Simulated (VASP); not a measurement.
# TiO2 (P4_2/mnm) in VASP: notebook

The runs below take TiO2 through single point, with PBE.

Program: VASP 6.6.1. These are calculated values, not measurements. Logs are shortened: lines on timing, memory, paths and dates and some standing lists are left out, and cuts for length are marked.

### 1 The cell of the first run

The structure is tetragonal, space group P4_2/mnm (No. 136). The conventional cell has a = 4.603 Å, b = 4.603 Å, c = 2.966 Å, α = 90.00°, β = 90.00°, γ = 90.00°. Ti (site symmetry mmm) has 6 O at 1.95 to 1.98 Å within 2.6 Å. O (site symmetry m2m) has 3 Ti at 1.95 to 1.98 Å and 1 O at 2.55 Å within 2.6 Å.

### 2 Single point, PBE

Contents of INCAR:

```
PREC = Accurate ; ENCUT = 600
EDIFF = 1E-6 ; ISMEAR = -1
SIGMA = 0.03 ; LREAL = F
LASPH = T ; NELM = 120
ALGO = Normal ; ISIF = 2
LWAVE = F ; LCHARG = T
GGA = PE ; LELF = T
LVHAR = T ; NBANDS = 33
GGA_COMPAT = F
```

Contents of KPOINTS:

```
Automatic mesh
0
Gamma
  4 4 6
```

Contents of POSCAR:

```
TiO2
1.0
    4.6030000000      0.0000000000      0.0000000000
    0.0000000000      4.6030000000      0.0000000000
    0.0000000000      0.0000000000      2.9660000000
Ti O
2 4
Direct
    0.0000000000      0.0000000000      0.0000000000
    0.5000000000      0.5000000000      0.5000000000
    0.3045000000      0.3045000000      0.0000000000
    0.1955000000      0.8045000000      0.5000000000
    0.6955000000      0.6955000000      0.0000000000
    0.8045000000      0.1955000000      0.5000000000
```

Potentials or basis: VASP PAW PBE potentials, release 64 (Ti_sv, O).

Run with:

```sh
$ cat potpaw_PBE.64/Ti_sv/POTCAR potpaw_PBE.64/O/POTCAR > POTCAR
$ mpirun -np 1 vasp_std > vasp.out
```

OUTCAR:

```text
PREC = Accurate
   ENCUT = 600
   EDIFF = 1E-6
   ISMEAR = -1
   LREAL = F
   LASPH = T
   NELM = 120
   ISIF = 2
   GGA = PE

 ion  position               nearest neighbor table
   1  0.000  0.000  0.000-   4 1.95   6 1.95   4 1.95   6 1.95   5 1.98   3 1.98
   2  0.500  0.500  0.500-   3 1.95   5 1.95   3 1.95   5 1.95   4 1.98   6 1.98
   3  0.304  0.304  0.000-   2 1.95   2 1.95   1 1.98
   4  0.196  0.804  0.500-   1 1.95   1 1.95   2 1.98
   5  0.696  0.696  0.000-   2 1.95   2 1.95   1 1.98
   6  0.804  0.196  0.500-   1 1.95   1 1.95   2 1.98

  LATTYP: Found a simple tetragonal cell.
 ALAT       =     4.6030000000
 C/A-ratio  =     0.6443623724

  Lattice vectors:

 A1 = (   4.6030000000,   0.0000000000,   0.0000000000)
 A2 = (   0.0000000000,   4.6030000000,   0.0000000000)
 A3 = (   0.0000000000,   0.0000000000,   2.9660000000)

Analysis of symmetry for initial positions (statically):
=====================================================================
 Subroutine PRICEL returns:
 Original cell was already a primitive cell.

 Routine SETGRP: Setting up the symmetry group for a
 simple tetragonal supercell.

 Subroutine GETGRP returns: Found 16 space group operations
 (whereof  8 operations were pure point group operations)
 out of a pool of 16 trial point group operations.

The static configuration has the point symmetry D_2h.
 The point group associated with its full space group is D_4h.

Analysis of symmetry for dynamics (positions and initial velocities):
=====================================================================
 Subroutine PRICEL returns:
 Original cell was already a primitive cell.

 Routine SETGRP: Setting up the symmetry group for a
 simple tetragonal supercell.

 Subroutine GETGRP returns: Found 16 space group operations
 (whereof  8 operations were pure point group operations)
 out of a pool of 16 trial point group operations.

The dynamic configuration has the point symmetry D_2h.
 The point group associated with its full space group is D_4h.

 Subroutine INISYM returns: Found 16 space group operations
 (whereof  8 operations are pure point group operations),
 and found     1 'primitive' translations

----------------------------------------------------------------------------------------

                                     Primitive cell

  volume of cell :      62.8424

  direct lattice vectors                    reciprocal lattice vectors
     4.603000000  0.000000000  0.000000000     0.217249620  0.000000000  0.000000000
     0.000000000  4.603000000  0.000000000     0.000000000  0.217249620  0.000000000
     0.000000000  0.000000000  2.966000000     0.000000000  0.000000000  0.337154417

  length of vectors
     4.603000000  4.603000000  2.966000000     0.217249620  0.217249620  0.337154417

  position of ions in fractional coordinates (direct lattice)
     0.000000000  0.000000000  0.000000000
     0.500000000  0.500000000  0.500000000
     0.304500000  0.304500000  0.000000000
     0.195500000  0.804500000  0.500000000
     0.695500000  0.695500000  0.000000000
     0.804500000  0.195500000  0.500000000

  ion indices of the primitive-cell ions
   primitive index   ion index
                 1           1
                 2           2
                 3           3
                 4           4
                 5           5
                 6           6

----------------------------------------------------------------------------------------

 KPOINTS: Automatic mesh

Automatic generation of k-mesh.
 Grid dimensions read from file:
 generate k-points for:    4    4    6

 Generating k-lattice:

  Cartesian coordinates                     Fractional coordinates (reciprocal lattice)
     0.054312405  0.000000000  0.000000000     0.250000000  0.000000000  0.000000000
     0.000000000  0.054312405  0.000000000     0.000000000  0.250000000  0.000000000
     0.000000000  0.000000000  0.056192403     0.000000000  0.000000000  0.166666667

  Length of vectors
     0.054312405  0.054312405  0.056192403

  Shift w.r.t. Gamma in fractional coordinates (k-lattice)
     0.000000000  0.000000000  0.000000000

 Subroutine IBZKPT returns following result:
 ===========================================

 Found     24 irreducible k-points:

 Following reciprocal coordinates:
            Coordinates               Weight
  0.000000  0.000000  0.000000      1.000000
  0.250000  0.000000  0.000000      4.000000
  0.500000  0.000000  0.000000      2.000000
  0.250000  0.250000  0.000000      4.000000
  0.500000  0.250000  0.000000      4.000000
  0.500000  0.500000  0.000000      1.000000
[... 16 lines left out ...]
  0.500000  0.250000  0.500000      4.000000
  0.500000  0.500000  0.500000      1.000000
   k-points           NKPTS =     24   k-points in BZ     NKDIM =     24   number of bands    NBANDS=     33
   number of dos      NEDOS =    301   number of ions     NIONS =      6
   total plane-waves  NPLWV =  38400
   dimension x,y,z NGX =    40 NGY =   40 NGZ =   24
   dimension x,y,z NGXF=    80 NGYF=   80 NGZF=   48
   ions per type =               2   4
   NGX,Y,Z   is equivalent  to a cutoff of  14.45, 14.45, 13.45 a.u.
   NGXF,Y,Z  is equivalent  to a cutoff of  28.89, 28.89, 26.90 a.u.
 SYSTEM =  unknown system
   PREC   = accura    normal or accurate (medium, high low for compatibility)
   ISTART =      0    job   : 0-new  1-cont  2-samecut
   ICHARG =      2    charge: 1-file 2-atom 10-const
   ISPIN  =      1    spin polarized calculation?
   LNONCOLLINEAR =      F non collinear calculations
   LSORBIT =      F    spin-orbit coupling
   LASPH  =      T    aspherical Exc in radial PAW
   ENCUT  =  600.0 eV  44.10 Ry    6.64 a.u.   9.19  9.19  5.92*2*pi/ulx,y,z
   NELM   =    120;   NELMIN=  2; NELMDL= -5     # of ELM steps
   EDIFF  = 0.1E-05   stopping-criterion for ELM
   LREAL  =      F    real-space projection
   EDIFFG = 0.1E-04   stopping-criterion for IOM
   NSW    =      0    number of steps for IOM
   IBRION =     -1    ionic relax: 0-MD 1-quasi-New 2-CG
   NFREE  =      0    steps in history (QN), initial steepest desc. (CG)
   ISIF   =      2    stress and relaxation
   ISYM   =      2    0-nonsym 1-usesym 2-fastsym
   POTIM  = 0.5000    time-step for ionic-motion
   TEBEG  =    0.0;   TEEND  =   0.0 temperature during run
   PSTRESS=    0.0 pullay stress
   NELECT =      48.0000    total number of electrons
   NUPDOWN=      -1.0000    fix difference up-down
   EMIN   =  10.00;   EMAX   =-10.00  energy-range for DOS
   EFERMI =   0.00;   METHOD = LEGACY
   ISMEAR =    -1;   SIGMA  =   0.03  broadening in eV -4-tet -1-fermi 0-gaus
   EFERMI_NEDOS =   21; number of points for ismear=-14 and -15
   IALGO  =     38    algorithm
   IMIX   =      4    mixing-type and parameters
     AMIX     =   0.40;   BMIX     =  1.00
     AMIX_MAG =   1.60;   BMIX_MAG =  1.00
  volume/ion in A,a.u.               =      10.47        70.68
  Fermi-wavevector in a.u.,A,eV,Ry     =   1.496480  2.827937 30.469594  2.239452
  Thomas-Fermi vector in A             =   2.608491
   LORBIT       =      0    0 simple, 1 ext, 2 COOP (PROOUT), +10 PAW based schemes
   GGA     = PE    functional components
   LHFCALC =     F    Hartree Fock is set to
   AEXX    =    0.0000 exact exchange contribution
   IVDW    =     0    specifies the selected vdW correction
   LEPSILON=     F    determine dielectric tensor
   LRPA    =     F    only Hartree local field effects (RPA)
 non-spin polarized calculation
  energy-cutoff  :      600.00
  volume of cell :       62.84
 maximum number of plane-waves:      2124
 NGX is ok and might be reduce to    40

 number of electron      47.9999987 magnetization

 Free energy of the ion-electron system (eV)
  ---------------------------------------------------
  ext. energy  EPLUGINS =         0.00000000
  ---------------------------------------------------
  free energy    TOTEN  =       -53.66632623 eV

  energy without entropy =      -53.66632623  energy(sigma->0) =      -53.66632623

 E-fermi :   5.4167     XC(G=0): -11.3783

 val. band max:        4.7911968402   @ k =   0.0000   0.0000   0.0000
 cond. band min:       6.6256044433   @ k =   0.0000   0.0000   0.0000
 fundamental gap:      1.8344076031
 Fermi energy:         5.4166851935

 k-point     1 :       0.0000    0.0000    0.0000
  band No.  band energies     occupation
      1     -52.1639      2.00000
      2     -52.1474      2.00000
      3     -28.4654      2.00000
      4     -28.4654      2.00000
      5     -28.3047      2.00000
      6     -28.3047      2.00000
[... 25 lines left out ...]
     32      11.3147      0.00000
     33      11.3151      0.00000

 k-point     2 :       0.2500    0.0000    0.0000
  band No.  band energies     occupation
      1     -52.1615      2.00000
      2     -52.1498      2.00000
      3     -28.4468      2.00000
      4     -28.4452      2.00000
      5     -28.3269      2.00000
      6     -28.3253      2.00000
[... 25 lines left out ...]
     32      11.1280      0.00000
     33      11.1620      0.00000

 k-point     3 :       0.5000    0.0000    0.0000
  band No.  band energies     occupation
      1     -52.1556      2.00000
      2     -52.1556      2.00000
      3     -28.4142      2.00000
      4     -28.4142      2.00000
      5     -28.3599      2.00000
      6     -28.3599      2.00000
[... 25 lines left out ...]
     32      10.8123      0.00000
     33      10.9593      0.00000

 k-point     4 :       0.2500    0.2500    0.0000
  band No.  band energies     occupation
      1     -52.1597      2.00000
      2     -52.1514      2.00000
      3     -28.4714      2.00000
      4     -28.4147      2.00000
      5     -28.3594      2.00000
      6     -28.3010      2.00000
[... 25 lines left out ...]
     32      10.9575      0.00000
     33      11.3127      0.00000

 k-point     5 :       0.5000    0.2500    0.0000
  band No.  band energies     occupation
      1     -52.1556      2.00000
      2     -52.1556      2.00000
      3     -28.4537      2.00000
      4     -28.4537      2.00000
      5     -28.3207      2.00000
      6     -28.3207      2.00000
[... 604 lines left out ...]
 k-point    22 :       0.2500    0.2500    0.5000
  band No.  band energies     occupation
      1     -52.1168      2.00000
      2     -52.1168      2.00000
      3     -28.6923      2.00000
      4     -28.6835      2.00000
      5     -28.3265      2.00000
      6     -28.3154      2.00000
[... 25 lines left out ...]
     32      10.5802      0.00000
     33      10.7039      0.00000

 k-point    23 :       0.5000    0.2500    0.5000
  band No.  band energies     occupation
      1     -52.1168      2.00000
      2     -52.1168      2.00000
      3     -28.6878      2.00000
      4     -28.6878      2.00000
      5     -28.3216      2.00000
      6     -28.3216      2.00000
[... 25 lines left out ...]
     32       9.9225      0.00000
     33      11.4712      0.00000

 k-point    24 :       0.5000    0.5000    0.5000
  band No.  band energies     occupation
      1     -52.1167      2.00000
      2     -52.1167      2.00000
      3     -28.6818      2.00000
      4     -28.6818      2.00000
      5     -28.3276      2.00000
      6     -28.3276      2.00000
[... 25 lines left out ...]
     32      10.6385      0.00000
     33      10.6900      0.00000

------------------------ aborting loop because EDIFF is reached ----------------------------------------

  FORCE on cell =-STRESS in cart. coord.  units (eV):
  Direction    XX          YY          ZZ          XY          YZ          ZX
  --------------------------------------------------------------------------------------
  -------------------------------------------------------------------------------------
  Total        1.6208923      1.6208923      1.1779686     -0.0000000      0.0000000      0.0000000
  in kB       41.3248844     41.3248844     30.0324812     -0.0000000      0.0000000      0.0000000
  external PRESSURE =      37.5607500 kB  Pullay stress =       0.0000000 kB

 VOLUME and BASIS-vectors are now :
 -----------------------------------------------------------------------------
  energy-cutoff  :      600.00
  volume of cell :       62.84
      direct lattice vectors                 reciprocal lattice vectors
     4.603000000  0.000000000  0.000000000     0.217249620  0.000000000  0.000000000
     0.000000000  4.603000000  0.000000000     0.000000000  0.217249620  0.000000000
     0.000000000  0.000000000  2.966000000     0.000000000  0.000000000  0.337154417

 POSITION                                       TOTAL-FORCE (eV/Angst)
 -----------------------------------------------------------------------------------
      0.00000      0.00000      0.00000        -0.000000      0.000000      0.000000
      2.30150      2.30150      1.48300        -0.000000      0.000000      0.000000
      1.40161      1.40161      0.00000        -0.017373     -0.017373     -0.000000
      0.89989      3.70311      1.48300         0.017373     -0.017373     -0.000000
      3.20139      3.20139      0.00000         0.017373      0.017373      0.000000
      3.70311      0.89989      1.48300        -0.017373      0.017373      0.000000
 -----------------------------------------------------------------------------------
    total drift:                                0.000000     -0.000000     -0.000000

  FREE ENERGIE OF THE ION-ELECTRON SYSTEM (eV)
  ---------------------------------------------------
  free  energy   TOTEN  =       -53.6663262332 eV

  energy  without entropy=      -53.6663262332  energy(sigma->0) =      -53.66632623
```

It took 80 s on 1 thread of Intel Xeon (Emerald Rapids), shared host; peak memory 0.21 GiB.

What came out:

| Property | Result |
| --- | --- |
| Free energy | -53.6663 eV |
| Pressure | 3.8 GPa |
| Largest force | 0.025 eV/Å |
| Band gap on the k mesh | 1.83 eV |

Forces on the atoms (eV/Å):
```
Ti   0.000  0.000  0.000
Ti   0.000  0.000  0.000
O   -0.017 -0.017  0.000
O    0.017 -0.017  0.000
O    0.017  0.017  0.000
O   -0.017  0.017  0.000
```

Caveat: the cell stands under pressure.

### 3 Single point, PBE

Contents of INCAR:

```
  PREC = Accurate
  ENCUT = 600
  EDIFF = 1E-6
  ISMEAR = 0
  SIGMA = 0.01
  LREAL = False
  LASPH = True
  NELM = 120
  ALGO = Normal
  ISIF = 2
  LWAVE = False
  LCHARG = True
  GGA = PE
  LELF = True
  LVHAR = True
  NBANDS = 33
  GGA_COMPAT = False
```

KPOINTS is that of step 2.

POSCAR is that of step 2.

Potentials or basis: VASP PAW PBE potentials, release 64 (Ti_sv, O).

Run with:

```sh
$ cat potpaw_PBE.64/Ti_sv/POTCAR potpaw_PBE.64/O/POTCAR > POTCAR
$ mpirun -np 1 vasp_std > vasp.out
```

It took 58 s on 1 thread of Intel Xeon 8481C, shared host; peak memory 0.21 GiB.

It converged, with:

- Free energy: -53.6663 eV
- Pressure: 3.8 GPa
- Largest force: 0.025 eV/Å
- Band gap on the k mesh: 1.83 eV

Forces on the atoms (eV/Å):
```
Ti   0.000  0.000  0.000
Ti   0.000  0.000  0.000
O   -0.017 -0.017  0.000
O    0.017 -0.017  0.000
O    0.017  0.017  0.000
O   -0.017  0.017  0.000
```

Stress tensor (GPa, compression positive):
```
4.13 0.00 0.00
0.00 4.13 0.00
0.00 0.00 3.00
```

Levels at points of the mesh, in eV from the valence-band top:
| k point | band 22 | band 23 | band 24 | band 25 | band 26 | band 27 |
| --- | --- | --- | --- | --- | --- | --- |
| (0.00, 0.00, 0.00) | -0.45 | -0.45 | 0.00 | 1.83 | 2.13 | 2.36 |
| (0.50, 0.00, 0.00) | -1.65 | -0.74 | -0.74 | 2.50 | 2.50 | 2.98 |
| (0.50, 0.50, 0.00) | -1.32 | -1.07 | -1.07 | 1.87 | 1.87 | 2.48 |
| (0.00, 0.00, 0.50) | -2.35 | -1.42 | -1.42 | 2.93 | 2.93 | 3.12 |
| (0.50, 0.00, 0.50) | -2.03 | -1.03 | -1.03 | 1.88 | 1.88 | 3.14 |
| (0.50, 0.50, 0.50) | -1.28 | -0.68 | -0.68 | 2.56 | 2.56 | 3.16 |

Caveat: the cell stands under pressure.
